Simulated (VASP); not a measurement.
Here is a VASP 6.6.1 calculation.

File INCAR:

```
SYSTEM = CsRe3
ALGO = Fast
EDIFF = 1E-6
EDIFFG = -0.01
ENCUT = 600
GGA = PE
IBRION = 2
ISIF = 3
ISMEAR = 0
LASPH = .True.
LCHARG = .False.
LREAL = .False.
LWAVE = .False.
NELM = 100
NSW = 100
PREC = Accurate
SIGMA = 0.1
```

KPOINTS

```
k-points
0
Gamma
  12 12 12
  0 0 0
```

Contents of POSCAR:

```
CsRe3
1.0
    0.0000000000      3.2846078296      3.2846078296
    3.2846078296      0.0000000000      3.2846078296
    3.2846078296      3.2846078296      0.0000000000
Cs Re
1 3
Direct
    0.0000000000      0.0000000000      0.0000000000
    0.5000000000      0.5000000000      0.5000000000
    0.2500000000      0.2500000000      0.2500000000
    0.7500000000      0.7500000000      0.7500000000
```

Potentials or basis: VASP PAW PBE potentials, release 64 (Cs_sv, Re).

Run with:

```sh
$ cat potpaw_PBE.64/Cs_sv/POTCAR potpaw_PBE.64/Re/POTCAR > POTCAR
$ mpirun -np 1 vasp_std > vasp.out
```

Problem. Predict the relaxed cell.

Solution. a = 4.665 Å, b = 4.665 Å, c = 4.665 Å, α = 60.00°, β = 60.00°, γ = 60.00°.

Problem. Estimate the relaxed volume.

Solution. 17.95 Å³/atom.

Problem. What does it give for the band gap on the k mesh?

Solution. Zero (bands 15 and 16 overlap by 1.46 eV).

Problem. Predict the space group after relaxing (to 0.1 Å).

Solution. Fm-3m (No. 225).

The path:
```
step  energy change (eV)  largest force (eV/Å)  pressure (GPa)  volume (Å³)
   1              0.0000                0.0000            2.48        70.87
   2              0.0220                0.0000           -4.67        73.72
   3             -0.0070                0.0000            0.00        71.79
```

Caveat: spin-orbit coupling is left out, which moves the levels of the heavy elements.

Run time: the PBE cell relaxation behind this (4 atoms in its input) took 25 min (wall time) on one MPI rank of Intel Xeon 8259CL. The host was shared, so the time is rough.
